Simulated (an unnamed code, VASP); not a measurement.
## TaN: VASP beside the unnamed code

The input INCAR:

```
PREC     = Accurate       # precision mode
ENCUT    = 520            # plane-wave cutoff, eV
EDIFF    = 1E-6           # SCF threshold, eV
ISMEAR   = 0              # smearing method
SIGMA    = 0.15           # smearing width, eV
LREAL    = F              # projectors in reciprocal space
LASPH    = T              # aspherical terms in the spheres
NELM     = 80             # most SCF steps
ALGO     = Normal         # electronic algorithm
ISIF     = 2              # what is computed and relaxed
LWAVE    = F              # write WAVECAR
LCHARG   = F              # write CHGCAR
GGA      = PS             # functional
NBANDS   = 24             # bands
```

File KPOINTS:

```
Automatic mesh
0
Gamma
  18 18 8
```

Contents of POSCAR:

```
TaN
1.0
    3.1219875651      0.0000000000      0.0000000000
   -1.5609937826      2.7037205417      0.0000000000
    0.0000000000      0.0000000000      6.0516298700
Ta N
2 2
Direct
    0.3333333333      0.6666666667      0.0301041378
    0.6666666667      0.3333333333      0.5301041378
    0.3333333333      0.6666666667      0.3548958622
    0.6666666667      0.3333333333      0.8548958622
```

Input for the unnamed code:

```yaml
crystal:
  lattice:
    - [3.1219875651, 0.0, 0.0]
    - [-1.5609937826, 2.7037205417, 0.0]
    - [0.0, 0.0, 6.05162987]
  atoms:
    - { symbol: Ta, position: [0.3333333333, 0.6666666667, 0.0301041378] }
    - { symbol: Ta, position: [0.6666666667, 0.3333333333, 0.5301041378] }
    - { symbol: "N", position: [0.3333333333, 0.6666666667, 0.3548958622] }
    - { symbol: "N", position: [0.6666666667, 0.3333333333, 0.8548958622] }
basis:
  ecutwfc: 520.0
kpoints:
  mp_grid: { grid: [18, 18, 8] }
hamiltonian:
  xc: pbesol
  pseudopotentials: { kind: paw, paw: { folder: soft_1 } }
scf:
  occupations: { method: gaussian, width: 0.15 }
output:
  forces: true
  stress: true
  eigenvalues: true
```

Alike in both runs: task single point; functional PBEsol; k mesh 18 × 18 × 8; occupations gaussian, width 0.15 eV; no spin polarisation.

```csv
,VASP,unnamed code
version,VASP 6.6.1,unnamed code
potentials or method,"VASP PAW PBE potentials, release 64 (Ta_pv, N)","scalar-relativistic, plane waves, PAW"
plane-wave cutoff (eV),520,520
valence electrons in the cell,32,36
```

The unnamed code gave:

| Item | Value |
| --- | --- |
| gap on the k mesh at the Fermi level (eV) | none |
| pressure (GPa) | 0.0 |
| traceless stress, the component that is largest in VASP (GPa) | 0.05 |
| rms of the force components (eV/Å) | 0.000 |

Q: Estimate VASP's values.

A: gap on the k mesh at the Fermi level (eV): none; pressure (GPa): 0.8; traceless stress, the component that is largest in VASP (GPa): 0.51; rms of the force components (eV/Å): 0.014.

VASP's potentials were made for PBE, not for PBEsol, and the unnamed code warns of the same on its side. Atom by atom the forces differ by 0.014 eV/Å (rms over components). A gap of «none» marks a metal or a gap that the smearing closes. VASP's potentials hold 32 valence electrons a cell and the unnamed code's 36, so a difference there can come from the potentials and not from the codes.

Spin-orbit coupling is off throughout.

How long it took:

- unnamed code: 21 s of wall time on 2 threads of an Arm Neoverse N1, started by `dft run input.yaml --threads 2 --pin off --max-ram 4096MiB --backend cpu --events-out ev --progress --plain --runs-dir out`.

Each time is that of a single run on a shared host, so it is rough. A time includes anything else that the run computed. The unnamed code was a development build. These times show the scale of the cost.
